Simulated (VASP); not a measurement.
Wanted: the native input for a VASP 6.6.1 run.

```yaml
Task: single point
Functional: PBE
Potentials_or_basis: VASP PAW PBE potentials, release 64 (Ba_sv, Hf_pv, O)
Cutoff: 600 eV
k_mesh: 3 × 3 × 2
Occupations: gaussian, width 0.15 eV
Spin: no spin polarisation
Dipole_correction: no
Further_INCAR_settings: ALGO = Normal; EDIFF = 1e-06; NBANDS = 40
```

The structure of BaHf2O5 lies in POSCAR:

```
BaHf2O5
1.0
    5.2261949116      0.0000000000      0.0000000000
   -2.6130974558      4.5260175585      0.0000000000
    0.0000000000      0.0000000000      5.3668824139
Ba Hf O
1 2 5
Direct
    0.0000000000      0.0000000000      0.5000000000
    0.3333333333      0.6666666667      0.0000000000
    0.6666666667      0.3333333333      0.0000000000
    0.3333333333      0.6666666667      0.3711511628
    0.3333333333      0.6666666667      0.6288488372
    0.6666666667      0.3333333333      0.6288488372
    0.6666666667      0.3333333333      0.3711511628
    0.0000000000      0.0000000000      0.0000000000
```

The cell was generated, and may not be a known phase.

These files were run (other wordings do the same):

INCAR

```
SYSTEM = BaHf2O5
ALGO = Normal
EDIFF = 1E-6
ENCUT = 600
GGA = PE
GGA_COMPAT = .FALSE.
ISIF = 2
ISMEAR = 0
LASPH = .TRUE.
LCHARG = .TRUE.
LELF = .TRUE.
LREAL = .FALSE.
LVHAR = .TRUE.
LWAVE = .FALSE.
NBANDS = 40
NELM = 120
PREC = Accurate
SIGMA = 0.15
```

KPOINTS

```
k-points
0
G
  3 3 2
  0 0 0
```

Potentials or basis: VASP PAW PBE potentials, release 64 (Ba_sv, Hf_pv, O).

The run is started by

```bash
$ cat potpaw_PBE.64/Ba_sv/POTCAR potpaw_PBE.64/Hf_pv/POTCAR potpaw_PBE.64/O/POTCAR > POTCAR
$ mpirun -np 1 vasp_std > vasp.out
```

It gave:

| Property | Result |
| --- | --- |
| Pressure | 0.3 GPa |
| Largest force | 0.353 eV/Å |
| Band gap on the k mesh | zero (bands 30 and 31 overlap by 1.42 eV) |

Caveat: the k points lie up to 0.59 Å⁻¹ apart, too coarse for converged energies and pressures of a metal; spin-orbit coupling is left out, which moves the levels of the heavy elements.

Run time: 93 s on 1 thread of Intel Xeon 8481C (shared host), peak memory 0.29 GiB.
